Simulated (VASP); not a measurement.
# SiO2 (P4_12_12) in VASP: notebook

Runs on SiO2. Level: LDA. Tasks: single point.

All numbers are computed with VASP 6.6.1; they aren't measurements. Logs are shortened: lines on timing, memory, paths and dates and some standing lists are left out, and cuts for length are marked.

## 1. The cell of the first run

It takes space group P4_12_12 (No. 92, tetragonal). Conventional cell: a = 4.674 Å, b = 4.674 Å, c = 6.321 Å, α = 90.00°, β = 90.00°, γ = 90.00°. Si (site symmetry 2) has 4 O at 1.61 Å within 2.1 Å. O (site symmetry 1) has 2 Si at 1.61 Å within 2.1 Å.

## 2. Single point, LDA

The input, INCAR:

```
PREC = Accurate
ENCUT = 600
EDIFF = 1E-6
ISMEAR = 0
SIGMA = 0.01
LREAL = False
LASPH = True
NELM = 120
ALGO = Normal
ISIF = 2
LWAVE = False
LCHARG = True
LELF = True
LVHAR = True
NBANDS = 44
GGA_COMPAT = False
```

The input, KPOINTS:

```
regular mesh
0
Gamma
  5 5 4
```

The input, POSCAR:

```
SiO2
1.0
    4.6741794391      0.0000000000      0.0000000000
    0.0000000000      4.6741794391      0.0000000000
    0.0000000000      0.0000000000      6.3211131556
Si O
4 8
Direct
    0.3321546865      0.3321546865      0.0000000000
    0.1678453135      0.8321546865      0.2500000000
    0.6678453135      0.6678453135      0.5000000000
    0.8321546865      0.1678453135      0.7500000000
    0.2250964478      0.1666022309      0.2091354928
    0.3333977691      0.7250964478      0.4591354928
    0.7749035522      0.8333977691      0.7091354928
    0.6666022309      0.2749035522      0.9591354928
    0.7250964478      0.3333977691      0.5408645072
    0.8333977691      0.7749035522      0.2908645072
    0.2749035522      0.6666022309      0.0408645072
    0.1666022309      0.2250964478      0.7908645072
```

Potentials or basis: VASP PAW LDA potentials, release 64 (Si, O).

Run with:

```
> cat potpaw_LDA.64/Si/POTCAR potpaw_LDA.64/O/POTCAR > POTCAR
> mpirun -np 1 vasp_std > vasp.out
```

OUTCAR:

```text
PREC = Accurate
   ENCUT = 600
   EDIFF = 1E-6
   ISMEAR = 0
   LREAL = False
   LASPH = True
   NELM = 120
   ISIF = 2

 ion  position               nearest neighbor table
   1  0.332  0.332  0.000-   8 1.61  11 1.61   5 1.61  12 1.61   2 2.92   4 2.92   2 2.92   4 2.92

   2  0.168  0.832  0.250-   5 1.61  10 1.61   6 1.61  11 1.61   1 2.92   3 2.92   1 2.92   3 2.92

   3  0.668  0.668  0.500-   6 1.61   9 1.61   7 1.61  10 1.61   2 2.92   4 2.92   4 2.92   2 2.92

   4  0.832  0.168  0.750-   7 1.61  12 1.61   9 1.61   8 1.61   1 2.92   3 2.92   3 2.92   1 2.92

   5  0.225  0.167  0.209-   2 1.61   1 1.61
   6  0.333  0.725  0.459-   3 1.61   2 1.61
   7  0.775  0.833  0.709-   4 1.61   3 1.61
   8  0.667  0.275  0.959-   1 1.61   4 1.61
   9  0.725  0.333  0.541-   3 1.61   4 1.61
  10  0.833  0.775  0.291-   2 1.61   3 1.61
  11  0.275  0.667  0.041-   1 1.61   2 1.61
  12  0.167  0.225  0.791-   4 1.61   1 1.61

  LATTYP: Found a simple tetragonal cell.
 ALAT       =     4.6741794391
 C/A-ratio  =     1.3523471313

  Lattice vectors:

 A1 = (   4.6741794391,   0.0000000000,   0.0000000000)
 A2 = (   0.0000000000,   4.6741794391,   0.0000000000)
 A3 = (   0.0000000000,   0.0000000000,   6.3211131556)

Analysis of symmetry for initial positions (statically):
=====================================================================
 Subroutine PRICEL returns:
 Original cell was already a primitive cell.

 Routine SETGRP: Setting up the symmetry group for a
 simple tetragonal supercell.

 Subroutine GETGRP returns: Found  8 space group operations
 (whereof  2 operations were pure point group operations)
 out of a pool of 16 trial point group operations.

The static configuration has the point symmetry C_2 .
 The point group associated with its full space group is D_4 .

Analysis of symmetry for dynamics (positions and initial velocities):
=====================================================================
 Subroutine PRICEL returns:
 Original cell was already a primitive cell.

 Routine SETGRP: Setting up the symmetry group for a
 simple tetragonal supercell.

 Subroutine GETGRP returns: Found  8 space group operations
 (whereof  2 operations were pure point group operations)
 out of a pool of 16 trial point group operations.

The dynamic configuration has the point symmetry C_2 .
 The point group associated with its full space group is D_4 .

 Subroutine INISYM returns: Found  8 space group operations
 (whereof  2 operations are pure point group operations),
 and found     1 'primitive' translations

----------------------------------------------------------------------------------------

                                     Primitive cell

  volume of cell :     138.1034

  direct lattice vectors                    reciprocal lattice vectors
     4.674179439  0.000000000  0.000000000     0.213941295  0.000000000  0.000000000
     0.000000000  4.674179439  0.000000000     0.000000000  0.213941295  0.000000000
     0.000000000  0.000000000  6.321113156     0.000000000  0.000000000  0.158199984

  length of vectors
     4.674179439  4.674179439  6.321113156     0.213941295  0.213941295  0.158199984

  position of ions in fractional coordinates (direct lattice)
     0.332154686  0.332154686  0.000000000
     0.167845314  0.832154686  0.250000000
     0.667845314  0.667845314  0.500000000
     0.832154686  0.167845314  0.750000000
     0.225096448  0.166602231  0.209135493
     0.333397769  0.725096448  0.459135493
     0.774903552  0.833397769  0.709135493
     0.666602231  0.274903552  0.959135493
     0.725096448  0.333397769  0.540864507
     0.833397769  0.774903552  0.290864507
     0.274903552  0.666602231  0.040864507
     0.166602231  0.225096448  0.790864507

  ion indices of the primitive-cell ions
   primitive index   ion index
                 1           1
                 2           2
                 3           3
                 4           4
                 5           5
                 6           6
                 7           7
                 8           8
                 9           9
                10          10
                11          11
                12          12

----------------------------------------------------------------------------------------

 KPOINTS: regular mesh

Automatic generation of k-mesh.
 Grid dimensions read from file:
 generate k-points for:    5    5    4

 Generating k-lattice:

  Cartesian coordinates                     Fractional coordinates (reciprocal lattice)
     0.042788259  0.000000000  0.000000000     0.200000000  0.000000000  0.000000000
     0.000000000  0.042788259  0.000000000     0.000000000  0.200000000  0.000000000
     0.000000000  0.000000000  0.039549996     0.000000000  0.000000000  0.250000000

  Length of vectors
     0.042788259  0.042788259  0.039549996

  Shift w.r.t. Gamma in fractional coordinates (k-lattice)
     0.000000000  0.000000000  0.000000000

 Subroutine IBZKPT returns following result:
 ===========================================

 Found     18 irreducible k-points:

 Following reciprocal coordinates:
            Coordinates               Weight
  0.000000  0.000000  0.000000      1.000000
  0.200000  0.000000  0.000000      4.000000
  0.400000  0.000000  0.000000      4.000000
  0.200000  0.200000  0.000000      4.000000
  0.400000  0.200000  0.000000      8.000000
  0.400000  0.400000  0.000000      4.000000
[... 10 lines left out ...]
  0.400000  0.200000  0.500000      8.000000
  0.400000  0.400000  0.500000      4.000000
   k-points           NKPTS =     18   k-points in BZ     NKDIM =     18   number of bands    NBANDS=     44
   number of dos      NEDOS =    301   number of ions     NIONS =     12
   total plane-waves  NPLWV =  80000
   dimension x,y,z NGX =    40 NGY =   40 NGZ =   50
   dimension x,y,z NGXF=    80 NGYF=   80 NGZF=  100
   ions per type =               4   8
   NGX,Y,Z   is equivalent  to a cutoff of  14.23, 14.23, 13.15 a.u.
   NGXF,Y,Z  is equivalent  to a cutoff of  28.45, 28.45, 26.30 a.u.
 SYSTEM =  unknown system
   PREC   = accura    normal or accurate (medium, high low for compatibility)
   ISTART =      0    job   : 0-new  1-cont  2-samecut
   ICHARG =      2    charge: 1-file 2-atom 10-const
   ISPIN  =      1    spin polarized calculation?
   LNONCOLLINEAR =      F non collinear calculations
   LSORBIT =      F    spin-orbit coupling
   LASPH  =      T    aspherical Exc in radial PAW
   ENCUT  =  600.0 eV  44.10 Ry    6.64 a.u.   9.34  9.34 12.62*2*pi/ulx,y,z
   NELM   =    120;   NELMIN=  2; NELMDL= -5     # of ELM steps
   EDIFF  = 0.1E-05   stopping-criterion for ELM
   LREAL  =      F    real-space projection
   EDIFFG = 0.1E-04   stopping-criterion for IOM
   NSW    =      0    number of steps for IOM
   IBRION =     -1    ionic relax: 0-MD 1-quasi-New 2-CG
   NFREE  =      0    steps in history (QN), initial steepest desc. (CG)
   ISIF   =      2    stress and relaxation
   ISYM   =      2    0-nonsym 1-usesym 2-fastsym
   POTIM  = 0.5000    time-step for ionic-motion
   TEBEG  =    0.0;   TEEND  =   0.0 temperature during run
   PSTRESS=    0.0 pullay stress
   NELECT =      64.0000    total number of electrons
   NUPDOWN=      -1.0000    fix difference up-down
   EMIN   =  10.00;   EMAX   =-10.00  energy-range for DOS
   EFERMI =   0.00;   METHOD = LEGACY
   ISMEAR =     0;   SIGMA  =   0.01  broadening in eV -4-tet -1-fermi 0-gaus
   EFERMI_NEDOS =   21; number of points for ismear=-14 and -15
   IALGO  =     38    algorithm
   IMIX   =      4    mixing-type and parameters
     AMIX     =   0.40;   BMIX     =  1.00
     AMIX_MAG =   1.60;   BMIX_MAG =  1.00
  volume/ion in A,a.u.               =      11.51        77.66
  Fermi-wavevector in a.u.,A,eV,Ry     =   1.266874  2.394044 21.836935  1.604969
  Thomas-Fermi vector in A             =   2.400052
   LORBIT       =      0    0 simple, 1 ext, 2 COOP (PROOUT), +10 PAW based schemes
   GGA     = CA    functional components
   LHFCALC =     F    Hartree Fock is set to
   AEXX    =    0.0000 exact exchange contribution
   IVDW    =     0    specifies the selected vdW correction
   LEPSILON=     F    determine dielectric tensor
   LRPA    =     F    only Hartree local field effects (RPA)
 non-spin polarized calculation
 Gauss-broadening in eV      SIGMA  =   0.01
  energy-cutoff  :      600.00
  volume of cell :      138.10
 maximum number of plane-waves:      4633
 NGX is ok and might be reduce to    40

 number of electron      64.0000017 magnetization

 Free energy of the ion-electron system (eV)
  ---------------------------------------------------
  ext. energy  EPLUGINS =         0.00000000
  ---------------------------------------------------
  free energy    TOTEN  =      -103.43904129 eV

  energy without entropy =     -103.43904129  energy(sigma->0) =     -103.43904129

 E-fermi :   1.8256     XC(G=0): -10.3045

 val. band max:        1.7042338913   @ k =   0.0000   0.0000   0.0000
 cond. band min:       7.5720949538   @ k =   0.0000   0.0000   0.0000
 fundamental gap:      5.8678610624
 Fermi energy:         1.8255987988

 k-point     1 :       0.0000    0.0000    0.0000
  band No.  band energies     occupation
      1     -17.8748      2.00000
      2     -16.7491      2.00000
      3     -16.7491      2.00000
      4     -15.4951      2.00000
      5     -15.4060      2.00000
      6     -15.4060      2.00000
[... 36 lines left out ...]
     43      13.8005      0.00000
     44      13.8024      0.00000
[... 758 lines left out ...]
      4     -16.4176      2.00000
      5     -15.5597      2.00000
      6     -15.5597      2.00000
[... 36 lines left out ...]
     43      12.8079      0.00000
     44      12.8079      0.00000

------------------------ aborting loop because EDIFF is reached ----------------------------------------

  FORCE on cell =-STRESS in cart. coord.  units (eV):
  Direction    XX          YY          ZZ          XY          YZ          ZX
  --------------------------------------------------------------------------------------
  -------------------------------------------------------------------------------------
  Total        3.8912902      3.8912902      3.8234322      0.0000000      0.0000000      0.0000000
  in kB       45.1439838     45.1439838     44.3567428      0.0000000      0.0000000      0.0000000
  external PRESSURE =      44.8815701 kB  Pullay stress =       0.0000000 kB

 VOLUME and BASIS-vectors are now :
 -----------------------------------------------------------------------------
  energy-cutoff  :      600.00
  volume of cell :      138.10
      direct lattice vectors                 reciprocal lattice vectors
     4.674179439  0.000000000  0.000000000     0.213941295  0.000000000  0.000000000
     0.000000000  4.674179439  0.000000000     0.000000000  0.213941295  0.000000000
     0.000000000  0.000000000  6.321113156     0.000000000  0.000000000  0.158199984

 POSITION                                       TOTAL-FORCE (eV/Angst)
 -----------------------------------------------------------------------------------
      1.55255      1.55255      0.00000         0.026421      0.026421      0.000000
      0.78454      3.88964      1.58028        -0.026421      0.026421      0.000000
      3.12163      3.12163      3.16056        -0.026421     -0.026421      0.000000
      3.88964      0.78454      4.74083         0.026421     -0.026421      0.000000
      1.05214      0.77873      1.32197        -0.006238      0.028576      0.031341
      1.55836      3.38923      2.90225        -0.028576     -0.006238      0.031341
      3.62204      3.89545      4.48253         0.006238     -0.028576      0.031341
      3.11582      1.28495      6.06280         0.028576      0.006238      0.031341
      3.38923      1.55836      3.41887        -0.006238     -0.028576     -0.031341
      3.89545      3.62204      1.83859        -0.028576      0.006238     -0.031341
      1.28495      3.11582      0.25831         0.006238      0.028576     -0.031341
      0.77873      1.05214      4.99914         0.028576     -0.006238     -0.031341
 -----------------------------------------------------------------------------------
    total drift:                               -0.000000      0.000000     -0.000000

  FREE ENERGIE OF THE ION-ELECTRON SYSTEM (eV)
  ---------------------------------------------------
  free  energy   TOTEN  =      -103.4390412876 eV

  energy  without entropy=     -103.4390412876  energy(sigma->0) =     -103.43904129
```

Wall time 2.8 min (1 thread of Oxide Virtual Turin-like, shared host); peak memory 0.22 GiB.

What came out:

| Quantity | Value |
| --- | --- |
| Free energy | -103.4390 eV |
| Pressure | 4.5 GPa |
| Largest force | 0.043 eV/Å |
| Band gap on the k mesh | 5.87 eV |

Forces in eV/Å, atoms in the order of the input:
```
Si   0.026  0.026  0.000
Si  -0.026  0.026  0.000
Si  -0.026 -0.026  0.000
Si   0.026 -0.026  0.000
O   -0.006  0.029  0.031
O   -0.029 -0.006  0.031
O    0.006 -0.029  0.031
O    0.029  0.006  0.031
O   -0.006 -0.029 -0.031
O   -0.029  0.006 -0.031
O    0.006  0.029 -0.031
O    0.029 -0.006 -0.031
```

Caveat: the cell stands under pressure. A k mesh can miss the band edges.

## 3. Single point, LDA

This run uses another cell than the first one, of 12.64 Å³/atom.

The input, INCAR:

```
SYSTEM = SiO2
PREC = Accurate
ENCUT = 600
EDIFF = 1E-6
ISMEAR = 0
SIGMA = 0.01
LREAL = .False.
LASPH = .True.
NELM = 120
ALGO = Normal
ISIF = 2
LWAVE = .False.
LCHARG = .False.
NBANDS = 44
GGA_COMPAT = .False.
```

The input, KPOINTS:

```
Automatic mesh
0
Gamma
  5 5 4
  0 0 0
```

The input, POSCAR:

```
SiO2
1.0
    4.7996864107      0.0000000000      0.0000000000
    0.0000000000      4.7996864107      0.0000000000
    0.0000000000      0.0000000000      6.5823941149
Si O
4 8
Direct
    0.3197826356      0.3197826356      0.0000000000
    0.1802173644      0.8197826356      0.2500000000
    0.6802173644      0.6802173644      0.5000000000
    0.8197826356      0.1802173644      0.7500000000
    0.2306118555      0.1431928505      0.1976903752
    0.3568071495      0.7306118555      0.4476903752
    0.7693881445      0.8568071495      0.6976903752
    0.6431928505      0.2693881445      0.9476903752
    0.7306118555      0.3568071495      0.5523096248
    0.8568071495      0.7693881445      0.3023096248
    0.2693881445      0.6431928505      0.0523096248
    0.1431928505      0.2306118555      0.8023096248
```

Potentials or basis: VASP PAW LDA potentials, release 64 (Si, O).

Run with:

```
> cat potpaw_LDA.64/Si/POTCAR potpaw_LDA.64/O/POTCAR > POTCAR
> mpirun -np 1 vasp_std > vasp.out
```

Run time: 2.5 min. Hardware: 1 thread of Oxide Virtual Turin-like, shared host; peak memory 0.24 GiB.

The run converged. Its results:

```
Free energy            : -103.6836 eV
Pressure               : 1.9 GPa
Largest force          : 0.035 eV/Å
Band gap on the k mesh : 5.73 eV
```

Forces in eV/Å, atoms in the order of the input:
```
Si   0.025  0.025  0.000
Si  -0.025  0.025  0.000
Si  -0.025 -0.025  0.000
Si   0.025 -0.025  0.000
O   -0.004  0.022  0.025
O   -0.022 -0.004  0.025
O    0.004 -0.022  0.025
O    0.022  0.004  0.025
O   -0.004 -0.022 -0.025
O   -0.022  0.004 -0.025
O    0.004  0.022 -0.025
O    0.022 -0.004 -0.025
```

Levels at points of the mesh, in eV from the valence-band top:
| k point | band 30 | band 31 | band 32 | band 33 | band 34 | band 35 |
| --- | --- | --- | --- | --- | --- | --- |
| (0.00, 0.00, 0.00) | -0.47 | -0.47 | 0.00 | 5.73 | 8.67 | 8.67 |
| (0.00, 0.00, 0.50) | -0.70 | -0.38 | -0.38 | 7.15 | 7.15 | 9.01 |
